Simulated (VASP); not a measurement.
# K3Na (Fm-3m) in VASP: single point with LDA

Aim: the single point of K3Na with LDA.

Program: VASP 6.6.1. These are calculated values, not measurements. Logs are shortened: lines on timing, memory, paths and dates and some standing lists are left out, and cuts for length are marked.

### 1 The cell of the first run

Symmetry: Fm-3m, No. 225, cubic system. Conventional cell: a = 9.616 Å, b = 9.616 Å, c = 9.616 Å, α = 90.00°, β = 90.00°, γ = 90.00°. Na (site symmetry m-3m) has 14 K at 4.16 to 4.81 Å within 5.5 Å. K (site symmetry m-3m) has 8 K at 4.16 Å and 6 Na at 4.81 Å within 5.5 Å. Within 5.5 Å of K (site symmetry -43m) lie 4 Na at 4.16 Å and 10 K at 4.16 to 4.81 Å.

### 2 Single point, LDA

Contents of INCAR:

```
PREC = Accurate
ENCUT = 500
EDIFF = 1E-6
ISMEAR = -1
SIGMA = 0.1
LREAL = F
LASPH = T
NELM = 120
ALGO = Normal
ISIF = 2
LWAVE = F
LCHARG = F
GGA = CA
NBANDS = 25
GGA_COMPAT = F
```

Contents of KPOINTS:

```
regular mesh
0
Gamma
  4 4 4
```

Contents of POSCAR:

```
K3Na
1.0
    0.0000000000      4.8081046035      4.8081046035
    4.8081046035      0.0000000000      4.8081046035
    4.8081046035      4.8081046035      0.0000000000
Na K
1 3
Direct
    0.0000000000      0.0000000000      0.0000000000
    0.5000000000      0.5000000000      0.5000000000
    0.2500000000      0.2500000000      0.2500000000
    0.7500000000      0.7500000000      0.7500000000
```

Potentials or basis: VASP PAW LDA potentials, release 64 (Na_pv, K_sv).

On the command line:

```console
> cat potpaw_LDA.64/Na_pv/POTCAR potpaw_LDA.64/K_sv/POTCAR > POTCAR
> mpirun -np 1 vasp_std > vasp.out
```

OUTCAR:

```text
PREC = Accurate
   ENCUT = 500
   EDIFF = 1E-6
   ISMEAR = -1
   LREAL = F
   LASPH = T
   NELM = 120
   ISIF = 2
   GGA = CA

 ion  position               nearest neighbor table
   1  0.000  0.000  0.000-
   2  0.500  0.500  0.500-
   3  0.250  0.250  0.250-
   4  0.750  0.750  0.750-

  LATTYP: Found a face centered cubic cell.
 ALAT       =     9.6162092070

  Lattice vectors:

 A1 = (   0.0000000000,   4.8081046035,   4.8081046035)
 A2 = (   4.8081046035,   0.0000000000,   4.8081046035)
 A3 = (   4.8081046035,   4.8081046035,   0.0000000000)

Analysis of symmetry for initial positions (statically):
=====================================================================
 Subroutine PRICEL returns:
 Original cell was already a primitive cell.

 Routine SETGRP: Setting up the symmetry group for a
 face centered cubic supercell.

 Subroutine GETGRP returns: Found 48 space group operations
 (whereof 48 operations were pure point group operations)
 out of a pool of 48 trial point group operations.

The static configuration has the point symmetry O_h .

Analysis of symmetry for dynamics (positions and initial velocities):
=====================================================================
 Subroutine PRICEL returns:
 Original cell was already a primitive cell.

 Routine SETGRP: Setting up the symmetry group for a
 face centered cubic supercell.

 Subroutine GETGRP returns: Found 48 space group operations
 (whereof 48 operations were pure point group operations)
 out of a pool of 48 trial point group operations.

The dynamic configuration has the point symmetry O_h .

 Subroutine INISYM returns: Found 48 space group operations
 (whereof 48 operations are pure point group operations),
 and found     1 'primitive' translations

----------------------------------------------------------------------------------------

                                     Primitive cell

  volume of cell :     222.3063

  direct lattice vectors                    reciprocal lattice vectors
     0.000000000  4.808104604  4.808104604    -0.103991082  0.103991082  0.103991082
     4.808104604  0.000000000  4.808104604     0.103991082 -0.103991082  0.103991082
     4.808104604  4.808104604  0.000000000     0.103991082  0.103991082 -0.103991082

  length of vectors
     6.799686740  6.799686740  6.799686740     0.180117838  0.180117838  0.180117838

  position of ions in fractional coordinates (direct lattice)
     0.000000000  0.000000000  0.000000000
     0.500000000  0.500000000  0.500000000
     0.250000000  0.250000000  0.250000000
     0.750000000  0.750000000  0.750000000

  ion indices of the primitive-cell ions
   primitive index   ion index
                 1           1
                 2           2
                 3           3
                 4           4

----------------------------------------------------------------------------------------

 KPOINTS: regular mesh

Automatic generation of k-mesh.
 Grid dimensions read from file:
 generate k-points for:    4    4    4

 Generating k-lattice:

  Cartesian coordinates                     Fractional coordinates (reciprocal lattice)
    -0.025997770  0.025997770  0.025997770     0.250000000  0.000000000  0.000000000
     0.025997770 -0.025997770  0.025997770     0.000000000  0.250000000  0.000000000
     0.025997770  0.025997770 -0.025997770     0.000000000  0.000000000  0.250000000

  Length of vectors
     0.045029459  0.045029459  0.045029459

  Shift w.r.t. Gamma in fractional coordinates (k-lattice)
     0.000000000  0.000000000  0.000000000

 Subroutine IBZKPT returns following result:
 ===========================================

 Found      8 irreducible k-points:

 Following reciprocal coordinates:
            Coordinates               Weight
  0.000000  0.000000  0.000000      1.000000
  0.250000  0.000000  0.000000      8.000000
  0.500000  0.000000  0.000000      4.000000
  0.250000  0.250000  0.000000      6.000000
  0.500000  0.250000  0.000000     24.000000
 -0.250000  0.250000  0.000000     12.000000
  0.500000  0.500000  0.000000      3.000000
 -0.250000  0.500000  0.250000      6.000000
   k-points           NKPTS =      8   k-points in BZ     NKDIM =      8   number of bands    NBANDS=     25
   number of dos      NEDOS =    301   number of ions     NIONS =      4
   total plane-waves  NPLWV = 125000
   dimension x,y,z NGX =    50 NGY =   50 NGZ =   50
   dimension x,y,z NGXF=   100 NGYF=  100 NGZF=  100
   ions per type =               1   3
   NGX,Y,Z   is equivalent  to a cutoff of  12.22, 12.22, 12.22 a.u.
   NGXF,Y,Z  is equivalent  to a cutoff of  24.45, 24.45, 24.45 a.u.
 SYSTEM =  unknown system
   PREC   = accura    normal or accurate (medium, high low for compatibility)
   ISTART =      0    job   : 0-new  1-cont  2-samecut
   ICHARG =      2    charge: 1-file 2-atom 10-const
   ISPIN  =      1    spin polarized calculation?
   LNONCOLLINEAR =      F non collinear calculations
   LSORBIT =      F    spin-orbit coupling
   LASPH  =      T    aspherical Exc in radial PAW
   ENCUT  =  500.0 eV  36.75 Ry    6.06 a.u.  12.40 12.40 12.40*2*pi/ulx,y,z
   NELM   =    120;   NELMIN=  2; NELMDL= -5     # of ELM steps
   EDIFF  = 0.1E-05   stopping-criterion for ELM
   LREAL  =      F    real-space projection
   EDIFFG = 0.1E-04   stopping-criterion for IOM
   NSW    =      0    number of steps for IOM
   IBRION =     -1    ionic relax: 0-MD 1-quasi-New 2-CG
   NFREE  =      0    steps in history (QN), initial steepest desc. (CG)
   ISIF   =      2    stress and relaxation
   ISYM   =      2    0-nonsym 1-usesym 2-fastsym
   POTIM  = 0.5000    time-step for ionic-motion
   TEBEG  =    0.0;   TEEND  =   0.0 temperature during run
   PSTRESS=    0.0 pullay stress
   NELECT =      34.0000    total number of electrons
   NUPDOWN=      -1.0000    fix difference up-down
   EMIN   =  10.00;   EMAX   =-10.00  energy-range for DOS
   EFERMI =   0.00;   METHOD = LEGACY
   ISMEAR =    -1;   SIGMA  =   0.10  broadening in eV -4-tet -1-fermi 0-gaus
   EFERMI_NEDOS =   21; number of points for ismear=-14 and -15
   IALGO  =     38    algorithm
   IMIX   =      4    mixing-type and parameters
     AMIX     =   0.40;   BMIX     =  1.00
     AMIX_MAG =   1.60;   BMIX_MAG =  1.00
  volume/ion in A,a.u.               =      55.58       375.05
  Fermi-wavevector in a.u.,A,eV,Ry     =   0.875489  1.654434 10.428601  0.766481
  Thomas-Fermi vector in A             =   1.995167
   LORBIT       =      0    0 simple, 1 ext, 2 COOP (PROOUT), +10 PAW based schemes
   GGA     = CA    functional components
   LHFCALC =     F    Hartree Fock is set to
   AEXX    =    0.0000 exact exchange contribution
   IVDW    =     0    specifies the selected vdW correction
   LEPSILON=     F    determine dielectric tensor
   LRPA    =     F    only Hartree local field effects (RPA)
 non-spin polarized calculation
  energy-cutoff  :      500.00
  volume of cell :      222.31
 maximum number of plane-waves:      5680
 NGX is ok and might be reduce to    50

 number of electron      33.9999989 magnetization

 Free energy of the ion-electron system (eV)
  ---------------------------------------------------
  ext. energy  EPLUGINS =         0.00000000
  ---------------------------------------------------
  free energy    TOTEN  =        -4.93409315 eV

  energy without entropy =       -4.84666436  energy(sigma->0) =       -4.89037875

 E-fermi :   0.0659     XC(G=0):  -6.4095

 val. band max:       -0.0661377755   @ k =  -0.2500   0.2500   0.0000
 cond. band min:       0.1479066012   @ k =  -0.2500   0.2500   0.0000
 fundamental gap:      0.2140443767
 Fermi energy:         0.0658637860

 k-point     1 :       0.0000    0.0000    0.0000
  band No.  band energies     occupation
      1     -31.6948      2.00000
      2     -31.5694      2.00000
      3     -31.5672      2.00000
      4     -24.9662      2.00000
      5     -24.9662      2.00000
      6     -24.9662      2.00000
[... 17 lines left out ...]
     24       2.1128      0.00000
     25       3.0532      0.00000

 k-point     2 :       0.2500    0.0000    0.0000
  band No.  band energies     occupation
      1     -31.6946      2.00000
      2     -31.5692      2.00000
      3     -31.5676      2.00000
      4     -24.9662      2.00000
      5     -24.9662      2.00000
      6     -24.9662      2.00000
[... 17 lines left out ...]
     24       2.4722      0.00000
     25       3.1995      0.00000

 k-point     3 :       0.5000    0.0000    0.0000
  band No.  band energies     occupation
      1     -31.6943      2.00000
      2     -31.5687      2.00000
      3     -31.5685      2.00000
      4     -24.9662      2.00000
      5     -24.9662      2.00000
      6     -24.9662      2.00000
[... 17 lines left out ...]
     24       3.0289      0.00000
     25       3.0289      0.00000

 k-point     4 :       0.2500    0.2500    0.0000
  band No.  band energies     occupation
      1     -31.6945      2.00000
      2     -31.5693      2.00000
      3     -31.5676      2.00000
      4     -24.9662      2.00000
      5     -24.9662      2.00000
      6     -24.9662      2.00000
[... 17 lines left out ...]
     24       2.8677      0.00000
     25       4.0248      0.00000

 k-point     5 :       0.5000    0.2500    0.0000
  band No.  band energies     occupation
      1     -31.6942      2.00000
      2     -31.5689      2.00000
      3     -31.5683      2.00000
      4     -24.9662      2.00000
      5     -24.9662      2.00000
      6     -24.9662      2.00000
[... 17 lines left out ...]
     24       3.1853      0.00000
     25       3.3052      0.00000

 k-point     6 :      -0.2500    0.2500    0.0000
  band No.  band energies     occupation
      1     -31.6943      2.00000
      2     -31.5690      2.00000
      3     -31.5682      2.00000
      4     -24.9662      2.00000
      5     -24.9662      2.00000
      6     -24.9662      2.00000
[... 17 lines left out ...]
     24       2.8375      0.00000
     25       3.4471      0.00000

 k-point     7 :       0.5000    0.5000    0.0000
  band No.  band energies     occupation
      1     -31.6941      2.00000
      2     -31.5692      2.00000
      3     -31.5681      2.00000
      4     -24.9662      2.00000
      5     -24.9662      2.00000
      6     -24.9662      2.00000
[... 17 lines left out ...]
     24       3.4663      0.00000
     25       3.6854      0.00000

 k-point     8 :      -0.2500    0.5000    0.2500
  band No.  band energies     occupation
      1     -31.6941      2.00000
      2     -31.5687      2.00000
      3     -31.5687      2.00000
      4     -24.9662      2.00000
      5     -24.9662      2.00000
      6     -24.9662      2.00000
[... 17 lines left out ...]
     24       3.5279      0.00000
     25       3.7850      0.00000

------------------------ aborting loop because EDIFF is reached ----------------------------------------

  FORCE on cell =-STRESS in cart. coord.  units (eV):
  Direction    XX          YY          ZZ          XY          YZ          ZX
  --------------------------------------------------------------------------------------
  -------------------------------------------------------------------------------------
  Total       -0.0571713     -0.0571713     -0.0571713     -0.0000000      0.0000000     -0.0000000
  in kB       -0.4120380     -0.4120380     -0.4120380     -0.0000000      0.0000000     -0.0000000
  external PRESSURE =      -0.4120380 kB  Pullay stress =       0.0000000 kB

 VOLUME and BASIS-vectors are now :
 -----------------------------------------------------------------------------
  energy-cutoff  :      500.00
  volume of cell :      222.31
      direct lattice vectors                 reciprocal lattice vectors
     0.000000000  4.808104604  4.808104604    -0.103991082  0.103991082  0.103991082
     4.808104604  0.000000000  4.808104604     0.103991082 -0.103991082  0.103991082
     4.808104604  4.808104604  0.000000000     0.103991082  0.103991082 -0.103991082

 POSITION                                       TOTAL-FORCE (eV/Angst)
 -----------------------------------------------------------------------------------
      0.00000      0.00000      0.00000        -0.000000      0.000000     -0.000000
      4.80810      4.80810      4.80810        -0.000000      0.000000     -0.000000
      2.40405      2.40405      2.40405         0.000000      0.000000      0.000000
      7.21216      7.21216      7.21216        -0.000000     -0.000000     -0.000000
 -----------------------------------------------------------------------------------
    total drift:                               -0.000000     -0.000000     -0.000000

  FREE ENERGIE OF THE ION-ELECTRON SYSTEM (eV)
  ---------------------------------------------------
  free  energy   TOTEN  =        -4.9340931490 eV

  energy  without entropy=       -4.8466643580  energy(sigma->0) =       -4.89037875
```

It took 36 s on 1 thread of Intel Xeon 8481C, shared host; peak memory 0.27 GiB.

Results:

| Quantity | Value |
| --- | --- |
| Free energy | -4.9341 eV |
| Pressure | 0.0 GPa |
| Band gap on the k mesh | zero (bands 17 and 18 overlap by 1.78 eV) |

Levels at points of the mesh, in eV from the Fermi level:
```csv
k point,band 13,band 14,band 15,band 16,band 17,band 18,band 19,band 20,band 21,band 22
"(0.00, 0.00, 0.00)",-15.34,-15.34,-15.34,-2.55,1.45,1.45,1.45,1.93,1.93,2.05
"(0.50, 0.00, 0.00)",-15.35,-15.34,-15.34,-1.28,-1.15,1.23,1.23,1.79,1.79,2.13
"(0.50, 0.50, 0.00)",-15.35,-15.35,-15.34,-0.89,-0.75,0.38,0.75,0.88,0.88,3.08
```

The gap in the log of VASP goes by the Fermi energy; the results here count the filled bands.